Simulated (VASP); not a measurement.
# AlNi (C2/m) in VASP: notebook, part 2 of 2

VASP 6.6.1. The steps go on from the part before.

**3. Single point, PBE, collinear spin, ferromagnetic start**

Contents of INCAR:

```
PREC = Accurate
ENCUT = 600
EDIFF = 1E-6
ISMEAR = 0
SIGMA = 0.023
LREAL = F
LASPH = T
NELM = 200
ALGO = Normal
ISIF = 2
LWAVE = F
LCHARG = F
ISPIN = 2
MAGMOM = 1 0
LORBIT = 11
LMAXMIX = 4
GGA = PE
NBANDS = 18
GGA_COMPAT = F
```

Contents of KPOINTS:

```
Automatic mesh
0
Gamma
  11 11 7
```

Contents of POSCAR:

```
AlNi
1.0
    2.3006810000     -1.3946800000      0.0000000000
    2.3006810000      1.3946800000      0.0000000000
   -1.3564510000      0.0000000000      3.8808380000
Ni Al
1 1
Direct
    0.5000000000      0.5000000000      0.5000000000
    0.0000000000      0.0000000000      0.0000000000
```

Potentials or basis: VASP PAW PBE potentials, release 64 (Ni, Al).

Command:

```console
cat potpaw_PBE.64/Ni/POTCAR potpaw_PBE.64/Al/POTCAR > POTCAR
mpirun -np 1 vasp_std > vasp.out
```

OUTCAR:

```text
PREC = Accurate
   ENCUT = 600
   EDIFF = 1E-6
   ISMEAR = 0
   LREAL = F
   LASPH = T
   NELM = 200
   ISIF = 2
   ISPIN = 2
   LORBIT = 11
   GGA = PE

 ion  position               nearest neighbor table
   1  0.500  0.500  0.500-   2 2.48   2 2.48   2 2.48   2 2.48   2 2.53   2 2.53
   2  0.000  0.000  0.000-   1 2.48   1 2.48   1 2.48   1 2.48   1 2.53   1 2.53

  LATTYP: Found a base centered monoclinic cell.
 ALAT       =     4.6013620000
 B/A-ratio  =     0.6062031199
 C/A-ratio  =     0.8934454424
 COS(beta)  =    -0.3299511685

  Lattice vectors:

 A1 = (   2.3006810000,  -1.3946800000,   0.0000000000)
 A2 = (   2.3006810000,   1.3946800000,   0.0000000000)
 A3 = (  -1.3564510000,   0.0000000000,   3.8808380000)

Analysis of symmetry for initial positions (statically):
=====================================================================
 Subroutine PRICEL returns:
 Original cell was already a primitive cell.

 Routine SETGRP: Setting up the symmetry group for a
 base centered monoclinic supercell.

 Subroutine GETGRP returns: Found  4 space group operations
 (whereof  4 operations were pure point group operations)
 out of a pool of  4 trial point group operations.

The static configuration has the point symmetry C_2h.

Analysis of symmetry for dynamics (positions and initial velocities):
=====================================================================
 Subroutine PRICEL returns:
 Original cell was already a primitive cell.

 Routine SETGRP: Setting up the symmetry group for a
 base centered monoclinic supercell.

 Subroutine GETGRP returns: Found  4 space group operations
 (whereof  4 operations were pure point group operations)
 out of a pool of  4 trial point group operations.

The dynamic configuration has the point symmetry C_2h.

Analysis of structural, dynamic, and magnetic symmetry:
=====================================================================
 Subroutine PRICEL returns:
 Original cell was already a primitive cell.

 Routine SETGRP: Setting up the symmetry group for a
 base centered monoclinic supercell.

 Subroutine GETGRP returns: Found  4 space group operations
 (whereof  4 operations were pure point group operations)
 out of a pool of  4 trial point group operations.

The overall configuration has the point symmetry C_2h.

 Subroutine INISYM returns: Found  4 space group operations
 (whereof  4 operations are pure point group operations),
 and found     1 'primitive' translations

----------------------------------------------------------------------------------------

                                     Primitive cell

  volume of cell :      24.9050

  direct lattice vectors                    reciprocal lattice vectors
     2.300681000 -1.394680000  0.000000000     0.217326957 -0.358505177  0.075961266
     2.300681000  1.394680000  0.000000000     0.217326957  0.358505177  0.075961266
    -1.356451000  0.000000000  3.880838000     0.000000000  0.000000000  0.257676306

  length of vectors
     2.690402454  2.690402454  4.111065908     0.426059951  0.426059951  0.257676306
[... 71 lines left out ...]
 SYSTEM =  unknown system
   PREC   = accura    normal or accurate (medium, high low for compatibility)
   ISTART =      0    job   : 0-new  1-cont  2-samecut
   ICHARG =      2    charge: 1-file 2-atom 10-const
   ISPIN  =      2    spin polarized calculation?
   LNONCOLLINEAR =      F non collinear calculations
   LSORBIT =      F    spin-orbit coupling
   LASPH  =      T    aspherical Exc in radial PAW
   ENCUT  =  600.0 eV  44.10 Ry    6.64 a.u.   5.37  5.37  8.21*2*pi/ulx,y,z
   NELM   =    200;   NELMIN=  2; NELMDL= -5     # of ELM steps
   EDIFF  = 0.1E-05   stopping-criterion for ELM
   LREAL  =      F    real-space projection
   EDIFFG = 0.1E-04   stopping-criterion for IOM
   NSW    =      0    number of steps for IOM
   IBRION =     -1    ionic relax: 0-MD 1-quasi-New 2-CG
   NFREE  =      0    steps in history (QN), initial steepest desc. (CG)
   ISIF   =      2    stress and relaxation
   ISYM   =      2    0-nonsym 1-usesym 2-fastsym
   POTIM  = 0.5000    time-step for ionic-motion
   TEBEG  =    0.0;   TEEND  =   0.0 temperature during run
   PSTRESS=    0.0 pullay stress
   NELECT =      13.0000    total number of electrons
   NUPDOWN=      -1.0000    fix difference up-down
   EMIN   =  10.00;   EMAX   =-10.00  energy-range for DOS
   EFERMI =   0.00;   METHOD = LEGACY
   ISMEAR =     0;   SIGMA  =   0.02  broadening in eV -4-tet -1-fermi 0-gaus
   EFERMI_NEDOS =   21; number of points for ismear=-14 and -15
   IALGO  =     38    algorithm
   IMIX   =      4    mixing-type and parameters
     AMIX     =   0.40;   BMIX     =  1.00
     AMIX_MAG =   1.60;   BMIX_MAG =  1.00
  volume/ion in A,a.u.               =      12.45        84.03
  Fermi-wavevector in a.u.,A,eV,Ry     =   1.318137  2.490917 23.639910  1.737484
  Thomas-Fermi vector in A             =   2.448128
   LORBIT       =     11    0 simple, 1 ext, 2 COOP (PROOUT), +10 PAW based schemes
   GGA     = PE    functional components
   LHFCALC =     F    Hartree Fock is set to
   AEXX    =    0.0000 exact exchange contribution
   IVDW    =     0    specifies the selected vdW correction
   LEPSILON=     F    determine dielectric tensor
   LRPA    =     F    only Hartree local field effects (RPA)
 spin polarized calculation
 Gauss-broadening in eV      SIGMA  =   0.02
  energy-cutoff  :      600.00
  volume of cell :       24.90
 maximum number of plane-waves:       848
 NGX is ok and might be reduce to    24

 number of electron      13.0000003 magnetization      -0.0021983

 number of electron      13.0000003 magnetization       0.0001121

 Free energy of the ion-electron system (eV)
  ---------------------------------------------------
  ext. energy  EPLUGINS =         0.00000000
  ---------------------------------------------------
  free energy    TOTEN  =       -10.03813311 eV

  energy without entropy =      -10.03788020  energy(sigma->0) =      -10.03800665

 E-fermi :   9.3436     XC(G=0): -11.8502

 val. band max:        9.3329130516   @ k =   0.4545   0.1818   0.4286
 cond. band min:       9.3486015615   @ k =  -0.4545   0.1818   0.1429
 fundamental gap:      0.0156885098
 Fermi energy:         9.3435811734

 spin component 1

 k-point     1 :       0.0000    0.0000    0.0000
  band No.  band energies     occupation
      1      -1.5191      1.00000
      2       5.7431      1.00000
      3       7.5070      1.00000
      4       7.6472      1.00000
      5       7.8027      1.00000
      6       7.9655      1.00000
[... 493 lines left out ...]
     17      33.3900      0.00000
     18      34.2061      0.00000

 [... further k-points ...]

 spin component 2

 k-point     1 :       0.0000    0.0000    0.0000
  band No.  band energies     occupation
      1      -1.5190      1.00000
      2       5.7432      1.00000
      3       7.5072      1.00000
      4       7.6472      1.00000
      5       7.8030      1.00000
      6       7.9656      1.00000
[... 493 lines left out ...]
     17      33.3900      0.00000
     18      34.2061      0.00000

 [... further k-points ...]

------------------------ aborting loop because EDIFF is reached ----------------------------------------

  FORCE on cell =-STRESS in cart. coord.  units (eV):
  Direction    XX          YY          ZZ          XY          YZ          ZX
  --------------------------------------------------------------------------------------
  -------------------------------------------------------------------------------------
  Total        0.4608083      0.1245654      0.3297721      0.0000000      0.0000000     -0.1089852
  in kB       29.6445192      8.0134891     21.2147574      0.0000000      0.0000000     -7.0111881
  external PRESSURE =      19.6242552 kB  Pullay stress =       0.0000000 kB

 VOLUME and BASIS-vectors are now :
 -----------------------------------------------------------------------------
  energy-cutoff  :      600.00
  volume of cell :       24.90
      direct lattice vectors                 reciprocal lattice vectors
     2.300681000 -1.394680000  0.000000000     0.217326957 -0.358505177  0.075961266
     2.300681000  1.394680000  0.000000000     0.217326957  0.358505177  0.075961266
    -1.356451000  0.000000000  3.880838000     0.000000000  0.000000000  0.257676306

 POSITION                                       TOTAL-FORCE (eV/Angst)
 -----------------------------------------------------------------------------------
      1.62246      0.00000      1.94042         0.000000      0.000000      0.000000
      0.00000      0.00000      0.00000        -0.000000      0.000000      0.000000
 -----------------------------------------------------------------------------------
    total drift:                                0.000000      0.000000     -0.000000

  FREE ENERGIE OF THE ION-ELECTRON SYSTEM (eV)
  ---------------------------------------------------
  free  energy   TOTEN  =       -10.0381331055 eV

  energy  without entropy=      -10.0378801968  energy(sigma->0) =      -10.03800665

 total charge

# of ion       s       p       d       tot
------------------------------------------
    1        0.455   0.480   8.420   9.355
    2        0.414   0.411   0.000   0.825
--------------------------------------------------
tot          0.869   0.891   8.420  10.179

 magnetization (x)

# of ion       s       p       d       tot
------------------------------------------
    1        0.000   0.000   0.000   0.000
    2       -0.000   0.000   0.000  -0.000
--------------------------------------------------
tot         -0.000   0.000   0.000   0.000
```

OSZICAR:

```text
N       E                     dE             d eps       ncg     rms          rms(c)
DAV:   1     0.487334699751E+02    0.48733E+02   -0.57793E+03 17186   0.880E+02
DAV:   2    -0.874192046398E+01   -0.57475E+02   -0.50568E+02 18104   0.173E+02
DAV:   3    -0.116750316199E+02   -0.29331E+01   -0.28687E+01 20180   0.391E+01
DAV:   4    -0.117157932999E+02   -0.40762E-01   -0.40717E-01 20132   0.403E+00
DAV:   5    -0.117167261732E+02   -0.93287E-03   -0.93278E-03 20224   0.677E-01    0.138E+01
DAV:   6    -0.161629506500E+02   -0.44462E+01   -0.75564E+01 20392   0.917E+01    0.223E+01
DAV:   7    -0.102147169087E+02    0.59482E+01   -0.15815E+01 20198   0.507E+01    0.352E+00
DAV:   8    -0.100528901666E+02    0.16183E+00   -0.11026E+00 22498   0.983E+00    0.118E+00
DAV:   9    -0.100376205341E+02    0.15270E-01   -0.72251E-02 21918   0.258E+00    0.645E-01
DAV:  10    -0.100382948976E+02   -0.67436E-03   -0.28244E-03 22422   0.496E-01    0.243E-01
DAV:  11    -0.100381745522E+02    0.12035E-03   -0.12543E-03 22692   0.287E-01    0.110E-01
DAV:  12    -0.100381484734E+02    0.26079E-04   -0.21374E-04 21724   0.139E-01    0.590E-02
DAV:  13    -0.100381345683E+02    0.13905E-04   -0.49297E-05 21490   0.801E-02    0.242E-02
DAV:  14    -0.100381334497E+02    0.11186E-05   -0.58351E-06 19012   0.261E-02    0.107E-02
DAV:  15    -0.100381331055E+02    0.34417E-06   -0.13046E-06 10178   0.816E-03
   1 F= -.10038133E+02 E0= -.10038007E+02  d E =-.252909E-03  mag=     0.0001
```

stdout:

```text
POSCAR found type information on POSCAR NiAl
 POSCAR found :  2 types and       2 ions
 scaLAPACK will be used
 LDA part: xc-table for (Slater+PW92), standard interpolation
 POSCAR, INCAR and KPOINTS ok, starting setup
 FFT: planning ... GRIDC
 FFT: planning ... GRID_SOFT
 FFT: planning ... GRID
 WAVECAR not read
 entering main loop
```

It took 3.6 min on 1 thread of Oxide Virtual Turin-like, shared host; peak memory 0.28 GiB.

What came out:

```
Free energy                                           : -10.0381 eV
Pressure                                              : 2.0 GPa
Net moment                                            : 0.00 μB per cell
Valence electrons inside the program's atomic spheres : Ni 9.36; Al 0.82
```

Caveat: the moments typed at the start vanished in this run.
